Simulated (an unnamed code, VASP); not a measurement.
TePb: VASP beside the unnamed code

```
CELL_PARAMETERS angstrom
0.00000 3.23100 3.23100
3.23100 0.00000 3.23100
3.23100 3.23100 0.00000
ATOMIC_POSITIONS crystal
Pb 0.00000 0.00000 0.00000
Te 0.50000 0.50000 0.50000
```

Alike in both runs: task single point; functional HSE06; k mesh 6 × 6 × 6; occupations fermi-dirac, width 0.05 eV; no spin polarisation.

|  | VASP | unnamed code |
| --- | --- | --- |
| version | VASP 6.6.1 | unnamed code |
| potentials or method | VASP PAW PBE potentials, release 64 (Pb_d, Te), cutoff 520 eV | all-electron PAW datasets made for the crystal |

The unnamed code gave:

| Property | Result |
| --- | --- |
| gap on the k mesh at the Fermi level (eV) | 1.11 |
| least direct gap on the mesh (eV) | 1.11 |
| pressure (GPa) | 1.2 |

**Question.** Which values does VASP return?

**Answer.** gap on the k mesh at the Fermi level (eV): 1.08; least direct gap on the mesh (eV): 1.08; pressure (GPa): 0.9.

The unnamed code ran all-electron here, and VASP with PAW potentials.

Neither program's run includes spin-orbit coupling.

Cost of the runs:

- unnamed code: 89 s of wall time on 2 threads of an Arm Neoverse V2, started by `dft run input.yaml --threads 2 --pin off --max-ram 8192MiB --backend cpu --events-out ev --progress --plain --runs-dir out`.

Each run was timed once on a host shared with other jobs, which can slow it. A time includes anything else that the run computed. The unnamed code was a development build. These times show the scale of the cost.
